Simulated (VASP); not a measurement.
# Ti16H in VASP: relaxation of the atoms with PBE+D3(BJ)

Aim: the relaxation of the atoms of Ti16H with PBE+D3(BJ).

All numbers are computed with VASP 6.6.1; they aren't measurements. Logs are shortened: lines on timing, memory, paths and dates and some standing lists are left out, and cuts for length are marked.

## Step 1: The cell of the first run

The cell holds a slab with vacuum, 17 atoms: a = 5.773 Å, b = 5.773 Å, c = 24.861 Å, α = 90.00°, β = 90.00°, γ = 120.00°.

## Step 2: Relaxation of the atoms, PBE+D3(BJ), collinear spin

Contents of INCAR:

```
PREC = Accurate
ENCUT = 520
EDIFF = 1E-7
ISMEAR = 0
SIGMA = 0.1
LREAL = Auto
LASPH = True
NELM = 150
ALGO = Normal
ISIF = 2
LWAVE = False
LCHARG = False
ISPIN = 2
MAGMOM = 0 0 0 0 0 0 0 0 0 0 0 0 0 0 0 0 1
LORBIT = 11
LMAXMIX = 4
LDIPOL = True
IDIPOL = 3
DIPOL = 0.5 0.5 0.471
GGA = PE
IVDW = 12
IBRION = 2
NSW = 100
EDIFFG = -0.04
KPAR = 4
```

Contents of KPOINTS:

```
regular mesh
0
Gamma
  4 4 1
```

Contents of POSCAR:

```
Ti16H
1.0
    5.7729299510      0.0000000000      0.0000000000
   -2.8864649755      4.9995039918      0.0000000000
    0.0000000000      0.0000000000     24.8611234733
Ti H
16 1
Selective dynamics
Direct
    0.3333333333      0.1666666667      0.3217875495  F F F
    0.3333333333      0.6666666667      0.3217875495  F F F
    0.8333333333      0.1666666667      0.3217875495  F F F
    0.8333333333      0.6666666667      0.3217875495  F F F
    0.1666666667      0.3333333333      0.4137802207  F F F
    0.1666666667      0.8333333333      0.4137802207  F F F
    0.6666666667      0.3333333333      0.4137802207  F F F
    0.6666666667      0.8333333333      0.4137802207  F F F
    0.3333333333      0.1666666667      0.5092051932  T T T
    0.3333333333      0.6666666667      0.5092051932  T T T
    0.8333333333      0.1666666667      0.5092051932  T T T
    0.8333333333      0.6666666667      0.5092051932  T T T
    0.1666666667      0.3333333333      0.5966855412  T T T
    0.1666666667      0.8333333333      0.5966855412  T T T
    0.6666666667      0.3333333333      0.5966855412  T T T
    0.6666666667      0.8333333333      0.5966855412  T T T
    0.0000000000      0.0000000000      0.6465626114  T T T
```

Potentials or basis: VASP PAW PBE potentials, release 64 (Ti_sv, H).

On the command line:

```bash
cat potpaw_PBE.64/Ti_sv/POTCAR potpaw_PBE.64/H/POTCAR > POTCAR
mpirun -np 8 vasp_std > vasp.out
```

OUTCAR:

```text
PREC = Accurate
   ENCUT = 520
   EDIFF = 1E-7
   ISMEAR = 0
   LREAL = Auto
   LASPH = True
   NELM = 150
   ISIF = 2
   ISPIN = 2
   LORBIT = 11
   GGA = PE
   IVDW = 12
   IBRION = 2
   NSW = 100
   EDIFFG = -0.04
 IVDW          = 12

 ion  position               nearest neighbor table
   1  0.333  0.167  0.322-   5 2.83   6 2.83   7 2.83   4 2.89   2 2.89   2 2.89   4 2.89   3 2.89
                             3 2.89
   2  0.333  0.667  0.322-   6 2.83   5 2.83   8 2.83   3 2.89   1 2.89   1 2.89   3 2.89   4 2.89
                             4 2.89
   3  0.833  0.167  0.322-   7 2.83   8 2.83   5 2.83   4 2.89   2 2.89   4 2.89   2 2.89   1 2.89
                             1 2.89
   4  0.833  0.667  0.322-   8 2.83   7 2.83   6 2.83   3 2.89   1 2.89   3 2.89   1 2.89   2 2.89
                             2 2.89
   5  0.167  0.333  0.414-   1 2.83   2 2.83   3 2.83   6 2.89   8 2.89   6 2.89   8 2.89   7 2.89
                             7 2.89   9 2.90  10 2.90  11 2.90
   6  0.167  0.833  0.414-   2 2.83   1 2.83   4 2.83   5 2.89   7 2.89   5 2.89   7 2.89   8 2.89
                             8 2.89  10 2.90   9 2.90  12 2.90
   7  0.667  0.333  0.414-   3 2.83   4 2.83   1 2.83   6 2.89   8 2.89   8 2.89   6 2.89   5 2.89
                             5 2.89  11 2.90  12 2.90   9 2.90
   8  0.667  0.833  0.414-   4 2.83   3 2.83   2 2.83   5 2.89   7 2.89   7 2.89   5 2.89   6 2.89
                             6 2.89  12 2.90  11 2.90  10 2.90
   9  0.333  0.167  0.509-  13 2.74  14 2.74  15 2.74  12 2.89  10 2.89  10 2.89  12 2.89  11 2.89
                            11 2.89   5 2.90   6 2.90   7 2.90
  10  0.333  0.667  0.509-  14 2.74  13 2.74  16 2.74  11 2.89   9 2.89   9 2.89  11 2.89  12 2.89
                            12 2.89   6 2.90   5 2.90   8 2.90
  11  0.833  0.167  0.509-  15 2.74  16 2.74  13 2.74  12 2.89  10 2.89  12 2.89  10 2.89   9 2.89
                             9 2.89   7 2.90   8 2.90   5 2.90
  12  0.833  0.667  0.509-  16 2.74  15 2.74  14 2.74  11 2.89   9 2.89  11 2.89   9 2.89  10 2.89
                            10 2.89   8 2.90   7 2.90   6 2.90
  13  0.167  0.333  0.597-   9 2.74  10 2.74  11 2.74  14 2.89  16 2.89  14 2.89  16 2.89  15 2.89
                            15 2.89
  14  0.167  0.833  0.597-  10 2.74   9 2.74  12 2.74  13 2.89  15 2.89  13 2.89  15 2.89  16 2.89
                            16 2.89
  15  0.667  0.333  0.597-  11 2.74  12 2.74   9 2.74  14 2.89  16 2.89  16 2.89  14 2.89  13 2.89
                            13 2.89
  16  0.667  0.833  0.597-  12 2.74  11 2.74  10 2.74  13 2.89  15 2.89  15 2.89  13 2.89  14 2.89
                            14 2.89
  17  0.000  0.000  0.647-

  LATTYP: Found a hexagonal cell.
 ALAT       =     5.7729299510
 C/A-ratio  =     4.3065001107

  Lattice vectors:

 A1 = (   5.7729299510,   0.0000000000,   0.0000000000)
 A2 = (  -2.8864649755,   4.9995039918,   0.0000000000)
 A3 = (   0.0000000000,   0.0000000000,  24.8611234733)

Analysis of symmetry for initial positions (statically):
=====================================================================
 Subroutine PRICEL returns:
 Original cell was already a primitive cell.

 Routine SETGRP: Setting up the symmetry group for a
 hexagonal supercell.

 Subroutine GETGRP returns: Found  6 space group operations
 (whereof  6 operations were pure point group operations)
 out of a pool of 24 trial point group operations.

The static configuration has the point symmetry C_3v.

Analysis of symmetry for dynamics (positions and initial velocities):
=====================================================================
 Subroutine PRICEL returns:
 Original cell was already a primitive cell.

 Routine SETGRP: Setting up the symmetry group for a
 hexagonal supercell.

 Subroutine GETGRP returns: Found  6 space group operations
 (whereof  6 operations were pure point group operations)
 out of a pool of 24 trial point group operations.

The dynamic configuration has the point symmetry C_3v.

Analysis of constrained symmetry for selective dynamics:
=====================================================================
 Subroutine PRICEL returns:
 Original cell was already a primitive cell.

 Routine SETGRP: Setting up the symmetry group for a
 hexagonal supercell.

[... 143 lines left out ...]
   EFERMI_NEDOS =   21; number of points for ismear=-14 and -15
   IALGO  =     38    algorithm
   IMIX   =      4    mixing-type and parameters
     AMIX     =   0.40;   BMIX     =  1.00
     AMIX_MAG =   1.60;   BMIX_MAG =  1.00
  volume/ion in A,a.u.               =      42.21       284.83
  Fermi-wavevector in a.u.,A,eV,Ry     =   1.056767  1.997000 15.194397  1.116757
  Thomas-Fermi vector in A             =   2.192015
   LORBIT       =     11    0 simple, 1 ext, 2 COOP (PROOUT), +10 PAW based schemes
   GGA     = PE    functional components
   LHFCALC =     F    Hartree Fock is set to
   AEXX    =    0.0000 exact exchange contribution
   IVDW    =    12    specifies the selected vdW correction
   LEPSILON=     F    determine dielectric tensor
   LRPA    =     F    only Hartree local field effects (RPA)
 conjugate gradient relaxation of ions
 spin polarized calculation
 Gauss-broadening in eV      SIGMA  =   0.10
  energy-cutoff  :      520.00
  volume of cell :      717.54
 maximum number of plane-waves:     19389
 NGX is ok and might be reduce to    48

--------------------------------------- Ionic step        1  -------------------------------------------

 number of electron     192.9999991 magnetization       0.0038298

 Free energy of the ion-electron system (eV)
  ---------------------------------------------------
  ext. energy  EPLUGINS =         0.00000000
  ---------------------------------------------------
  free energy    TOTEN  =      -122.45014589 eV

  energy without entropy =     -122.31825754  energy(sigma->0) =     -122.38420172

------------------------ aborting loop because EDIFF is reached ----------------------------------------

 Edisp (eV)   -7.57376

 E8    (eV) :    -3.7049
[... 103 lines left out ...]
 number of electron     192.9999991 magnetization       0.0026000

------------------------ aborting loop because EDIFF is reached ----------------------------------------

 vacuum level on the upper side and lower side of the slab       (xc-potential included)        -0.165        -0.010

 Edisp (eV)   -7.56529

 E8    (eV) :    -3.7002

  FORCE on cell =-STRESS in cart. coord.  units (eV):
  Direction    XX          YY          ZZ          XY          YZ          ZX
  --------------------------------------------------------------------------------------
  -------------------------------------------------------------------------------------
  Total      -4.75811    -4.75811    -5.47525    -0.00000     0.00000    -0.00000
  in kB     -10.62432   -10.62432   -12.22561    -0.00000     0.00000    -0.00000
  external pressure =      -11.16 kB  Pullay stress =        0.00 kB
[... 142 lines left out ...]
  FREE ENERGIE OF THE ION-ELECTRON SYSTEM (eV)
  ---------------------------------------------------
  free  energy   TOTEN  =      -130.0667671600 eV

  energy  without entropy=     -129.9342977494  energy(sigma->0) =     -130.00053245

 dipolmoment           0.000000      0.000000      0.025304 electrons x Angstroem

--------------------------------------- Ionic step        6  -------------------------------------------

 number of electron     192.9999991 magnetization       0.0024174

------------------------ aborting loop because EDIFF is reached ----------------------------------------
[... 160 lines left out ...]
--------------------------------------- Ionic step        9  -------------------------------------------

 number of electron     192.9999991 magnetization       0.0023256

 dipolmoment           0.000000      0.000000     -0.025500 electrons x Angstroem

 Free energy of the ion-electron system (eV)
  ---------------------------------------------------
  ext. energy  EPLUGINS =         0.00000000
  ---------------------------------------------------
  free energy    TOTEN  =      -122.50945438 eV

  energy without entropy =     -122.37600246  energy(sigma->0) =     -122.44272842

 E-fermi :   0.6105     XC(G=0):  -5.1886

 val. band max:        0.6022800946   @ k =   0.0000   0.0000   0.0000
 cond. band min:       0.6150709318   @ k =   0.2500   0.0000   0.0000
 fundamental gap:      0.0127908372
 Fermi energy:         0.6104720985

 spin component 1

 k-point     1 :       0.0000    0.0000    0.0000
  band No.  band energies     occupation
      1     -56.2820      1.00000
      2     -56.2605      1.00000
      3     -56.1881      1.00000
      4     -56.1881      1.00000
      5     -56.1863      1.00000
      6     -56.1655      1.00000
[... 433 lines left out ...]
    107       1.0564      0.00000
    108       1.1426      0.00000
 Fermi energy:         0.6104720985

 spin component 2

 k-point     1 :       0.0000    0.0000    0.0000
  band No.  band energies     occupation
      1     -56.2818      1.00000
      2     -56.2604      1.00000
      3     -56.1879      1.00000
      4     -56.1879      1.00000
      5     -56.1860      1.00000
      6     -56.1654      1.00000
[... 433 lines left out ...]
    107       1.0566      0.00000
    108       1.1426      0.00000
 [bands above 108 left out]

------------------------ aborting loop because EDIFF is reached ----------------------------------------

 vacuum level on the upper side and lower side of the slab       (xc-potential included)        -0.076         0.080

 Edisp (eV)   -7.56341

 E8    (eV) :    -3.6988

  FORCE on cell =-STRESS in cart. coord.  units (eV):
  Direction    XX          YY          ZZ          XY          YZ          ZX
  --------------------------------------------------------------------------------------
  -------------------------------------------------------------------------------------
  Total      -4.46549    -4.46549    -5.20901     0.00000     0.00000     0.00000
  in kB      -9.97092    -9.97092   -11.63114     0.00000     0.00000     0.00000
  external pressure =      -10.52 kB  Pullay stress =        0.00 kB
[... 32 lines left out ...]
  FREE ENERGIE OF THE ION-ELECTRON SYSTEM (eV)
  ---------------------------------------------------
  free  energy   TOTEN  =      -130.0728636224 eV

  energy  without entropy=     -129.9394117108  energy(sigma->0) =     -130.00613767

 reached required accuracy - stopping structural energy minimisation

 vacuum level on the upper side and lower side of the slab         4.989         5.149

 total charge

# of ion       s       p       d       tot
------------------------------------------
    1        2.261   6.071   1.907  10.238
    2        2.261   6.071   1.907  10.238
    3        2.261   6.071   1.907  10.238
    4        2.261   6.071   1.907  10.238
    5        2.256   6.128   1.902  10.286
    6        2.256   6.128   1.902  10.286
[... 9 lines left out ...]
   16        2.254   6.098   1.919  10.272
   17        0.548   0.008   0.000   0.556
--------------------------------------------------
tot         36.694  97.719  30.610 165.023

 magnetization (x)

# of ion       s       p       d       tot
------------------------------------------
    1        0.000   0.000   0.000   0.000
    2        0.000   0.000   0.000   0.000
    3        0.000   0.000   0.000   0.000
    4        0.000   0.000   0.000   0.000
    5       -0.000   0.000  -0.000  -0.000
    6       -0.000   0.000  -0.000  -0.000
[... 9 lines left out ...]
   16        0.000   0.000   0.000   0.000
   17       -0.000   0.000   0.000  -0.000
--------------------------------------------------
tot          0.000   0.000   0.001   0.001
```

Wall time 47 min (8 MPI ranks of Intel Xeon 6975P-C (Granite Rapids), shared host); peak memory 0.97 GiB.

Results:

```
Free energy                                           : -130.0729 eV
Energy gained by relaxing                             : 2.9 meV/atom
Ionic steps                                           : 9
Net moment                                            : 0.00 μB per cell
Valence electrons inside the program's atomic spheres : Ti 10.24, 10.29, 10.32, 10.31, 10.27 (each value once); H 0.56
Dispersion energy per atom                            : -0.445 eV
```

The path:
| step | energy change (eV) | largest force on free atoms (eV/Å) | pressure (GPa) |
| --- | --- | --- | --- |
| 1 | 0.0000 | 0.5248 | -1.05 |
| 2 | -0.0272 | 0.3793 | -1.09 |
| 3 | -0.0367 | 0.2506 | -1.12 |
| 4 | -0.0368 | 0.2213 | -1.11 |
| 5 | -0.0429 | 0.1571 | -1.09 |
| 6 | -0.0480 | 0.0603 | -1.07 |
| 7 | -0.0484 | 0.0477 | -1.06 |
| 8 | -0.0484 | 0.0458 | -1.06 |
| 9 | -0.0490 | 0.0330 | -1.05 |

Final structure:
```yaml
crystal:
  lattice:
    - [5.77293, 0.00000, 0.00000]
    - [-2.88646, 4.99950, 0.00000]
    - [0.00000, 0.00000, 24.86112]
  atoms:
    - { symbol: Ti, position: [0.33333, 0.16667, 0.32179] }
    - { symbol: Ti, position: [0.33333, 0.66667, 0.32179] }
    - { symbol: Ti, position: [0.83333, 0.16667, 0.32179] }
    - { symbol: Ti, position: [0.83333, 0.66667, 0.32179] }
    - { symbol: Ti, position: [0.16667, 0.33333, 0.41378] }
    - { symbol: Ti, position: [0.16667, 0.83333, 0.41378] }
    - { symbol: Ti, position: [0.66667, 0.33333, 0.41378] }
    - { symbol: Ti, position: [0.66667, 0.83333, 0.41378] }
    - { symbol: Ti, position: [0.33258, 0.16629, 0.50958] }
    - { symbol: Ti, position: [0.33333, 0.66667, 0.50942] }
    - { symbol: Ti, position: [0.83371, 0.16629, 0.50958] }
    - { symbol: Ti, position: [0.83371, 0.66742, 0.50958] }
    - { symbol: Ti, position: [0.16579, 0.33159, 0.59801] }
    - { symbol: Ti, position: [0.16579, 0.83421, 0.59801] }
    - { symbol: Ti, position: [0.66667, 0.33333, 0.59572] }
    - { symbol: Ti, position: [0.66841, 0.83421, 0.59801] }
    - { symbol: H, position: [0.00000, 0.00000, 0.64210] }
```

Levels at points of the mesh, in eV from the Fermi level:
Spin up:
| k point | band 91 | band 92 | band 93 | band 94 | band 95 | band 96 | band 97 | band 98 | band 99 | band 100 |
| --- | --- | --- | --- | --- | --- | --- | --- | --- | --- | --- |
| (0.00, 0.00, 0.00) | -0.23 | -0.01 | 0.07 | 0.07 | 0.29 | 0.46 | 0.49 | 0.55 | 0.55 | 0.69 |
| (0.50, 0.00, 0.00) | -0.56 | -0.54 | -0.49 | -0.38 | -0.30 | -0.29 | -0.20 | -0.14 | -0.03 | 0.02 |
Spin down:
| k point | band 91 | band 92 | band 93 | band 94 | band 95 | band 96 | band 97 | band 98 | band 99 | band 100 |
| --- | --- | --- | --- | --- | --- | --- | --- | --- | --- | --- |
| (0.00, 0.00, 0.00) | -0.23 | -0.01 | 0.07 | 0.07 | 0.29 | 0.46 | 0.49 | 0.55 | 0.55 | 0.69 |
| (0.50, 0.00, 0.00) | -0.56 | -0.54 | -0.49 | -0.38 | -0.30 | -0.29 | -0.20 | -0.14 | -0.03 | 0.02 |
